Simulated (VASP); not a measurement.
# GaN (Fm-3m) in VASP: single point with LDA

Aim: the single point of GaN with LDA.

All numbers are computed with VASP 6.6.1; they aren't measurements. Logs are shortened: lines on timing, memory, paths and dates and some standing lists are left out, and cuts for length are marked.

### Step 1. The cell of the first run

It takes space group Fm-3m (No. 225, cubic). Conventional cell: a = 4.232 Å, b = 4.232 Å, c = 4.232 Å, α = 90.00°, β = 90.00°, γ = 90.00°. Within 2.8 Å of Ga (site symmetry m-3m) lie 6 N at 2.12 Å. Within 2.8 Å of N (site symmetry m-3m) lie 6 Ga at 2.12 Å.

### Step 2. Single point, LDA

INCAR

```
SYSTEM = GaN
PREC     = Accurate       ! precision mode
ENCUT    = 1330           ! plane-wave cutoff, eV
EDIFF    = 1E-6           ! SCF threshold, eV
ISMEAR   = -1             ! smearing method
SIGMA    = 0.05           ! smearing width, eV
LREAL    = .False.        ! projectors in reciprocal space
LASPH    = .True.         ! aspherical terms in the spheres
NELM     = 120            ! most SCF steps
ALGO     = Normal         ! electronic algorithm
ISIF     = 2              ! what is computed and relaxed
LWAVE    = .False.        ! write WAVECAR
LCHARG   = .False.        ! write CHGCAR
NBANDS   = 16             ! bands
GGA_COMPAT= .False.
```

KPOINTS

```
regular mesh
0
Gamma
  8 8 8
  0 0 0
```

POSCAR

```
GaN
1.0
    0.0000000000      2.1160888338      2.1160888338
    2.1160888338      0.0000000000      2.1160888338
    2.1160888338      2.1160888338      0.0000000000
Ga N
1 1
Direct
    0.0000000000      0.0000000000      0.0000000000
    0.5000000000      0.5000000000      0.5000000000
```

Potentials or basis: VASP PAW LDA potentials, release 64 (Ga_d, N_h).

Run with:

```sh
$ cat potpaw_LDA.64/Ga_d/POTCAR potpaw_LDA.64/N_h/POTCAR > POTCAR
$ mpirun -np 1 vasp_std > vasp.out
```

OUTCAR:

```text
SYSTEM = GaN
   PREC = Accurate
   ENCUT = 1330
   EDIFF = 1E-6
   ISMEAR = -1
   LREAL = .False.
   LASPH = .True.
   NELM = 120
   ISIF = 2

 ion  position               nearest neighbor table
   1  0.000  0.000  0.000-   2 2.12   2 2.12   2 2.12   2 2.12   2 2.12   2 2.12
   2  0.500  0.500  0.500-   1 2.12   1 2.12   1 2.12   1 2.12   1 2.12   1 2.12

  LATTYP: Found a face centered cubic cell.
 ALAT       =     4.2321776676

  Lattice vectors:

 A1 = (   0.0000000000,   2.1160888338,   2.1160888338)
 A2 = (   2.1160888338,   0.0000000000,   2.1160888338)
 A3 = (   2.1160888338,   2.1160888338,   0.0000000000)

Analysis of symmetry for initial positions (statically):
=====================================================================
 Subroutine PRICEL returns:
 Original cell was already a primitive cell.

 Routine SETGRP: Setting up the symmetry group for a
 face centered cubic supercell.

 Subroutine GETGRP returns: Found 48 space group operations
 (whereof 48 operations were pure point group operations)
 out of a pool of 48 trial point group operations.

The static configuration has the point symmetry O_h .

Analysis of symmetry for dynamics (positions and initial velocities):
=====================================================================
 Subroutine PRICEL returns:
 Original cell was already a primitive cell.

 Routine SETGRP: Setting up the symmetry group for a
 face centered cubic supercell.

 Subroutine GETGRP returns: Found 48 space group operations
 (whereof 48 operations were pure point group operations)
 out of a pool of 48 trial point group operations.

The dynamic configuration has the point symmetry O_h .

 Subroutine INISYM returns: Found 48 space group operations
 (whereof 48 operations are pure point group operations),
 and found     1 'primitive' translations

----------------------------------------------------------------------------------------

                                     Primitive cell

  volume of cell :      18.9510

  direct lattice vectors                    reciprocal lattice vectors
     0.000000000  2.116088834  2.116088834    -0.236284976  0.236284976  0.236284976
     2.116088834  0.000000000  2.116088834     0.236284976 -0.236284976  0.236284976
     2.116088834  2.116088834  0.000000000     0.236284976  0.236284976 -0.236284976

  length of vectors
     2.992601528  2.992601528  2.992601528     0.409257584  0.409257584  0.409257584

[... 73 lines left out ...]
   ICHARG =      2    charge: 1-file 2-atom 10-const
   ISPIN  =      1    spin polarized calculation?
   LNONCOLLINEAR =      F non collinear calculations
   LSORBIT =      F    spin-orbit coupling
   LASPH  =      T    aspherical Exc in radial PAW
   ENCUT  = 1330.0 eV  97.75 Ry    9.89 a.u.   8.90  8.90  8.90*2*pi/ulx,y,z
   NELM   =    120;   NELMIN=  2; NELMDL= -5     # of ELM steps
   EDIFF  = 0.1E-05   stopping-criterion for ELM
   LREAL  =      F    real-space projection
   EDIFFG = 0.1E-04   stopping-criterion for IOM
   NSW    =      0    number of steps for IOM
   IBRION =     -1    ionic relax: 0-MD 1-quasi-New 2-CG
   NFREE  =      0    steps in history (QN), initial steepest desc. (CG)
   ISIF   =      2    stress and relaxation
   ISYM   =      2    0-nonsym 1-usesym 2-fastsym
   POTIM  = 0.5000    time-step for ionic-motion
   TEBEG  =    0.0;   TEEND  =   0.0 temperature during run
   PSTRESS=    0.0 pullay stress
   NELECT =      18.0000    total number of electrons
   NUPDOWN=      -1.0000    fix difference up-down
   EMIN   =  10.00;   EMAX   =-10.00  energy-range for DOS
   EFERMI =   0.00;   METHOD = LEGACY
   ISMEAR =    -1;   SIGMA  =   0.05  broadening in eV -4-tet -1-fermi 0-gaus
   EFERMI_NEDOS =   21; number of points for ismear=-14 and -15
   IALGO  =     38    algorithm
   IMIX   =      4    mixing-type and parameters
     AMIX     =   0.40;   BMIX     =  1.00
     AMIX_MAG =   1.60;   BMIX_MAG =  1.00
  volume/ion in A,a.u.               =       9.48        63.94
  Fermi-wavevector in a.u.,A,eV,Ry     =   1.609244  3.041029 35.234528  2.589665
  Thomas-Fermi vector in A             =   2.704985
   LORBIT       =      0    0 simple, 1 ext, 2 COOP (PROOUT), +10 PAW based schemes
   GGA     = CA    functional components
   LHFCALC =     F    Hartree Fock is set to
   AEXX    =    0.0000 exact exchange contribution
   IVDW    =     0    specifies the selected vdW correction
   LEPSILON=     F    determine dielectric tensor
   LRPA    =     F    only Hartree local field effects (RPA)
 non-spin polarized calculation
  energy-cutoff  :     1330.00
  volume of cell :       18.95
 maximum number of plane-waves:      2120
   NGX = 17   NGY = 17   NGZ = 17

 number of electron      18.0000001 magnetization

 Free energy of the ion-electron system (eV)
  ---------------------------------------------------
  ext. energy  EPLUGINS =         0.00000000
  ---------------------------------------------------
  free energy    TOTEN  =       -13.07150988 eV

  energy without entropy =      -13.07121212  energy(sigma->0) =      -13.07136100

 E-fermi :   8.2444     XC(G=0): -13.4744

 val. band max:        7.9847533933   @ k =  -0.2500   0.1250   0.0000
 cond. band min:       8.3929835437   @ k =   0.5000   0.5000   0.0000
 fundamental gap:      0.4082301504
 Fermi energy:         8.2444093035

 k-point     1 :       0.0000    0.0000    0.0000
  band No.  band energies     occupation
      1      -9.1563      2.00000
      2      -6.0967      2.00000
      3      -6.0967      2.00000
      4      -6.0967      2.00000
      5      -6.0003      2.00000
      6      -6.0003      2.00000
[... 433 lines left out ...]
      3      -6.1233      2.00000
      4      -6.0424      2.00000
      5      -5.8652      2.00000
      6      -4.3504      2.00000
[... 8 lines left out ...]
     15      26.8239      0.00000
     16      31.4592      0.00000

 [... further k-points ...]
[... 5 lines left out ...]
  --------------------------------------------------------------------------------------
  -------------------------------------------------------------------------------------
  Total       -0.8615776     -0.8615776     -0.8615776      0.0000000      0.0000000     -0.0000000
  in kB      -72.8405613    -72.8405613    -72.8405613      0.0000000      0.0000000     -0.0000000
  external PRESSURE =     -72.8405613 kB  Pullay stress =       0.0000000 kB

 VOLUME and BASIS-vectors are now :
 -----------------------------------------------------------------------------
  energy-cutoff  :     1330.00
  volume of cell :       18.95
      direct lattice vectors                 reciprocal lattice vectors
     0.000000000  2.116088834  2.116088834    -0.236284976  0.236284976  0.236284976
     2.116088834  0.000000000  2.116088834     0.236284976 -0.236284976  0.236284976
     2.116088834  2.116088834  0.000000000     0.236284976  0.236284976 -0.236284976

 POSITION                                       TOTAL-FORCE (eV/Angst)
 -----------------------------------------------------------------------------------
      0.00000      0.00000      0.00000        -0.000000     -0.000000      0.000000
      2.11609      2.11609      2.11609         0.000000      0.000000     -0.000000
 -----------------------------------------------------------------------------------
    total drift:                                0.000000      0.000000      0.000000

  FREE ENERGIE OF THE ION-ELECTRON SYSTEM (eV)
  ---------------------------------------------------
  free  energy   TOTEN  =       -13.0715098771 eV

  energy  without entropy=      -13.0712121167  energy(sigma->0) =      -13.07136100
```

OSZICAR:

```text
N       E                     dE             d eps       ncg     rms          rms(c)
DAV:   1     0.123599716953E+03    0.12360E+03   -0.14802E+04  1040   0.364E+03
DAV:   2    -0.284473758218E+01   -0.12644E+03   -0.11630E+03  1008   0.516E+02
DAV:   3    -0.146432727947E+02   -0.11799E+02   -0.11579E+02  1080   0.100E+02
DAV:   4    -0.148582727903E+02   -0.21500E+00   -0.21469E+00  1128   0.131E+01
DAV:   5    -0.148601605089E+02   -0.18877E-02   -0.18877E-02  1136   0.126E+00    0.712E+00
DAV:   6    -0.131291740687E+02    0.17310E+01   -0.44143E+00  1344   0.401E+01    0.185E+00
DAV:   7    -0.130970353521E+02    0.32139E-01   -0.17844E-01  1088   0.495E+00    0.114E+00
DAV:   8    -0.130729110387E+02    0.24124E-01   -0.42675E-02  1072   0.221E+00    0.290E-01
DAV:   9    -0.130715474715E+02    0.13636E-02   -0.48571E-03  1104   0.143E+00    0.655E-02
DAV:  10    -0.130715103048E+02    0.37167E-04   -0.46323E-04  1232   0.258E-01    0.967E-03
DAV:  11    -0.130715103026E+02    0.21892E-08   -0.18906E-05  1128   0.492E-02    0.500E-03
DAV:  12    -0.130715098771E+02    0.42544E-06   -0.10761E-06   824   0.140E-02
   1 F= -.13071510E+02 E0= -.13071361E+02  d E =-.297760E-03
```

stdout:

```text
POSCAR found type information on POSCAR GaN
 POSCAR found :  2 types and       2 ions
 scaLAPACK will be used
 LDA part: xc-table for (Slater(with rela. corr.)+CA(PZ))
 , standard interpolation
 POSCAR, INCAR and KPOINTS ok, starting setup
 FFT: planning ... GRIDC
 FFT: planning ... GRID_SOFT
 FFT: planning ... GRID
 WAVECAR not read
 entering main loop
```

It took 36 s on 1 thread of AMD EPYC 7R13 (Zen 3), shared host; peak memory 0.16 GiB.

What came out:

| Quantity | Value |
| --- | --- |
| Free energy | -13.0715 eV |
| Pressure | -7.3 GPa |
| Band gap on the k mesh | 0.41 eV (least direct gap 2.78 eV) |

Caveat: the cell stands under tension. A k mesh can miss the band edges.
